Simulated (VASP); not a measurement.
LiSn2: single point with PBE

LiSn2:

```xyz
6
Lattice="4.9776 0.0000 -0.0287 0.0000 3.1952 0.0000 -3.4751 0.0000 9.3285" Properties=species:S:1:pos:R:3 pbc="T T T"
Li   -0.1175    3.2041    6.9820
Li    1.6200   -0.0088    2.3178
Sn    3.7810    1.5896    0.8077
Sn    2.0434    1.6056    5.4719
Sn   -2.2785    1.6056    8.4921
Sn   -0.5409    1.5896    3.8279
```

* Program: VASP 6.6.1
* Task: single point
* Functional: PBE
* Potentials or basis: VASP PAW PBE potentials, release 64 (Li_sv, Sn_d)
* Cutoff: 520 eV
* k mesh: 4 × 6 × 2
* Occupations: gaussian, width 0.1 eV
* Spin: no spin polarisation

```
Band gap on the k mesh : zero (bands 31 and 32 overlap by 4.33 eV)
```

Forces on the atoms (eV/Å):
```
Li   0.000 -0.001  0.000
Li   0.000  0.001  0.000
Sn  -0.002  0.001  0.000
Sn  -0.002 -0.001  0.000
Sn   0.002 -0.001  0.000
Sn   0.002  0.001  0.000
```

Levels at points of the mesh, in eV from the Fermi level:
```tsv
k point	band 27	band 28	band 29	band 30	band 31	band 32	band 33	band 34	band 35	band 36
(0.00, 0.00, 0.00)	-3.22	-2.65	-2.11	-1.58	-0.09	0.16	2.21	2.37	2.69	4.22
(0.50, 0.00, 0.00)	-4.06	-3.22	-3.20	-1.58	2.21	2.37	3.55	5.09	5.34	5.51
(0.00, 0.50, 0.00)	-3.48	-2.18	-1.95	-0.89	-0.52	-0.21	-0.17	0.63	2.96	3.15
(0.50, 0.50, 0.00)	-3.48	-3.26	-2.18	-2.09	-1.73	-1.23	-0.89	0.63	2.23	2.53
(0.00, 0.00, 0.50)	-2.84	-2.84	-1.66	-1.66	0.18	0.18	2.03	2.03	4.16	4.16
(0.50, 0.00, 0.50)	-4.25	-4.25	-1.36	-1.36	1.05	1.05	4.99	4.99	5.46	5.46
(0.00, 0.50, 0.50)	-3.85	-3.85	-1.12	-1.12	-0.63	-0.63	0.82	0.82	2.33	2.33
(0.50, 0.50, 0.50)	-3.38	-3.38	-2.18	-2.18	-2.12	-2.12	1.10	1.10	2.13	2.13
```

Run time: 10 min on 1 thread of Intel(R) Xeon(R) Platinum 8488C (Sapphire Rapids) (shared host), peak memory 0.31 GiB.

Caveat: spin-orbit coupling is left out, which moves the levels of the heavy elements.
